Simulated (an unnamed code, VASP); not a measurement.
One calculation of Si2Mo, two programs

```
CELL_PARAMETERS angstrom
-1.60847 1.60847 3.93667
1.60847 -1.60847 3.93667
1.60847 1.60847 -3.93667
ATOMIC_POSITIONS crystal
Si 0.66493 0.66493 0.00000
Si 0.33507 0.33507 0.00000
Mo 0.00000 0.00000 0.00000
```

Alike in both runs: functional PBE; k mesh 17 × 17 × 17; occupations methfessel-paxton of order 1, width 0.1 eV; no spin polarisation.

The unnamed code relaxed the structure, and its values are those at the end. VASP's run is a single point on that final structure, the one shown.

|  | VASP | unnamed code |
| --- | --- | --- |
| version | VASP 6.6.1 | unnamed code |
| potentials or method | VASP PAW PBE potentials, release 64 (Si, Mo_sv) | plane-wave PAW DFT |
| plane-wave cutoff (eV) | 500 | 420 |
| valence electrons in the cell | 22 | 22 |

|  | VASP | unnamed code | unnamed code less VASP |
| --- | --- | --- | --- |
| pressure (GPa) | 0.2 | 0.0 | -0.16 |

Run times:

|  | unnamed code | VASP |
| --- | --- | --- |
| wall time | 12 s | not given |
| run on | 4 threads | 1 core |
| processor | Intel Xeon Platinum 8175M (Skylake/Cascade Lake) | Intel Xeon 6975P-C (Granite Rapids) |
| launch command | `dft run input.yaml --threads 4 --pin off --max-ram 9420MiB --backend cpu --events-out ev --progress --plain --runs-dir out` | `mpirun -np 1 vasp_std > vasp.out` |

Each time is that of a single run on a host shared with other jobs, which can slow it. The unnamed code's time covers its whole relaxation, of 5 steps. The unnamed code was a development build.
